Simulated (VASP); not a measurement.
Set up this calculation in VASP 6.6.1, as the native input.

```
Task                   : single point
Functional             : PBE
Potentials or basis    : VASP PAW PBE potentials, release 64 (Mg, Ge_d, N)
Cutoff                 : 600 eV
k mesh                 : 4 × 4 × 4
Occupations            : gaussian, width 0.2 eV
Spin                   : no spin polarisation
Dipole correction      : no
Further INCAR settings : ALGO = Normal; EDIFF = 1e-06; NBANDS = 26
```

The structure of Mg2GeN3 lies in POSCAR:

```
Mg2GeN3
1.0
    2.7489742238      1.5871210069      2.7126141178
   -2.7489742238      1.5871210069      2.7126141178
    0.0000000000     -3.1742420173      2.7126141158
Mg Ge N
2 1 3
Direct
    0.6746190567      0.6746190567      0.6746190567
    0.3253809433      0.3253809433      0.3253809433
    0.0000000000      0.0000000000      0.0000000000
    0.0000000000      0.5000000000      0.0000000000
    0.5000000000      0.0000000000      0.0000000000
    0.0000000000      0.0000000000      0.5000000000
```

The cell was generated, and may not be a known phase.

These files were run (other wordings do the same):

INCAR

```
SYSTEM = Mg2GeN3
PREC = Accurate
ENCUT = 600
EDIFF = 1E-6
ISMEAR = 0
SIGMA = 0.2
LREAL = .False.
LASPH = .True.
NELM = 120
ALGO = Normal
ISIF = 2
LWAVE = .False.
LCHARG = .False.
GGA = PE
NBANDS = 26
GGA_COMPAT = .False.
```

KPOINTS

```
Automatic mesh
0
Gamma
  4 4 4
  0 0 0
```

Potentials or basis: VASP PAW PBE potentials, release 64 (Mg, Ge_d, N).

The run is started by

```sh
$ cat potpaw_PBE.64/Mg/POTCAR potpaw_PBE.64/Ge_d/POTCAR potpaw_PBE.64/N/POTCAR > POTCAR
$ mpirun -np 1 vasp_std > vasp.out
```

It gave:

| Quantity | Value |
| --- | --- |
| Pressure | -0.1 GPa |
| Band gap on the k mesh | zero (an odd number of electrons rules out a gap without spin polarisation) |

Caveat: the k points lie up to 0.38 Å⁻¹ apart, too coarse for converged energies and pressures of a metal; an odd number of electrons without spin polarisation forces a metal; a magnetic or distorted state may lie lower.

Run time: 29 s on 1 thread of Intel Xeon 8481C, with other jobs on the host, peak memory 0.21 GiB.
